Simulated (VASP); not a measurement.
A run of VASP 6.6.1 is set up as follows.

The input INCAR:

```
  ALGO = Normal
  DIPOL = 0.5 0.5 0.357
  EDIFF = 1E-6
  ENCUT = 520
  GGA = PE
  GGA_COMPAT = F
  IDIPOL = 3
  ISIF = 2
  ISMEAR = 0
  IVDW = 12
  LASPH = T
  LCHARG = T
  LDIPOL = T
  LELF = T
  LREAL = F
  LVACPOTAV = T
  LVHAR = T
  LWAVE = F
  NBANDS = 26
  NELM = 120
  NELMDL = -8
  PREC = Accurate
  SIGMA = 0.05
```

Contents of KPOINTS:

```
k-points
0
Gamma
  9 9 1
```

File POSCAR:

```
GaN
1.0
    3.2066588447      0.0000000000      0.0000000000
   -1.6033294223      2.7770480208      0.0000000000
    0.0000000000      0.0000000000     17.5000000000
Ga N
2 2
Direct
    0.3333333333      0.6666666667      0.2571428571
    0.5000000000      0.6666666667      0.4571428571
    0.6666666667      0.3333333333      0.2571428571
    0.8333333333      0.3333333333      0.4571428571
```

Potentials or basis: VASP PAW PBE potentials, release 64 (Ga_d, N).

The run is started by

```bash
$ cat potpaw_PBE.64/Ga_d/POTCAR potpaw_PBE.64/N/POTCAR > POTCAR
$ mpirun -np 1 vasp_std > vasp.out
```

Q: Predict the largest force.

A: 0.143 eV/Å.

Q: Estimate the band gap on the k mesh.

A: 1.55 eV (least direct gap 2.08 eV).

Q: What does it give for the dispersion energy per atom?

A: -0.132 eV.

Forces in eV/Å, atoms in the order of the input:
```
Ga  -0.020 -0.011 -0.017
Ga   0.020 -0.011  0.017
N   -0.085  0.011 -0.114
N    0.085  0.011  0.114
```

Caveat: the cell differs from its parent crystal (layers slid over each other).

Run time: the PBE+D3(BJ) single point behind this (4 atoms in its input) took 3.6 min of wall time on one MPI rank of Intel Xeon 8481C. The host was shared, so the time is rough.
